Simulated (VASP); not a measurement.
A run of VASP 6.6.1 is set up as follows.

POSCAR

```
SnTe
1.0
    0.0000000000      3.1508500000      3.1508500000
    3.1508500000      0.0000000000      3.1508500000
    3.1508500000      3.1508500000      0.0000000000
Te Sn
1 1
Direct
    0.5000000000      0.5000000000      0.5000000000
    0.0000000000      0.0000000000      0.0000000000
```

Contents of INCAR.step1:

```
SYSTEM = SnTe
PREC = Accurate
ENCUT = 520
EDIFF = 1E-5
ISMEAR = -1
SIGMA = 0.05
LREAL = .FALSE.
LASPH = .TRUE.
NELM = 100
ALGO = Normal
ISIF = 2
LWAVE = .TRUE.
GGA = PE
NBANDS = 17
KPAR = 2
```

INCAR.step2

```
SYSTEM = SnTe
PREC = Accurate
ENCUT = 520
EDIFF = 1E-6
ISMEAR = -1
SIGMA = 0.05
LREAL = .FALSE.
LASPH = .TRUE.
NELM = 100
ALGO = Normal
ISIF = 2
LWAVE = .FALSE.
LCHARG = .TRUE.
GGA = PE
LHFCALC = .TRUE.
AEXX = 0.25
PRECFOCK = Normal
LVHAR = .TRUE.
ISTART = 1
NBANDS = 17
KPAR = 2
```

File KPOINTS:

```
Automatic mesh
0
G
  6 6 6
  0 0 0
```

Potentials or basis: VASP PAW PBE potentials, release 64 (Te, Sn_d).

Launch:

```sh
$ cat potpaw_PBE.64/Te/POTCAR potpaw_PBE.64/Sn_d/POTCAR > POTCAR
$ cp INCAR.step1 INCAR
$ mpirun -np 2 vasp_std > vasp.out
$ cp INCAR.step2 INCAR
$ mpirun -np 2 vasp_std > vasp.out
```

**Question.** Estimate the band gap on the k mesh.

**Answer.** 0.60 eV.

**Question.** Predict the pressure.

**Answer.** 1.3 GPa.

Caveat: the PAW data sets were made with another functional, which shifts forces and pressure a little; spin-orbit coupling is left out, which moves the levels of the heavy elements. A k mesh can miss the band edges.

The PBE0 single point behind this (2 atoms in its input) took 52 min of wall time on 2 MPI ranks of Intel Xeon Platinum 8488C (Sapphire Rapids). The host was shared with other jobs, which can slow a run.
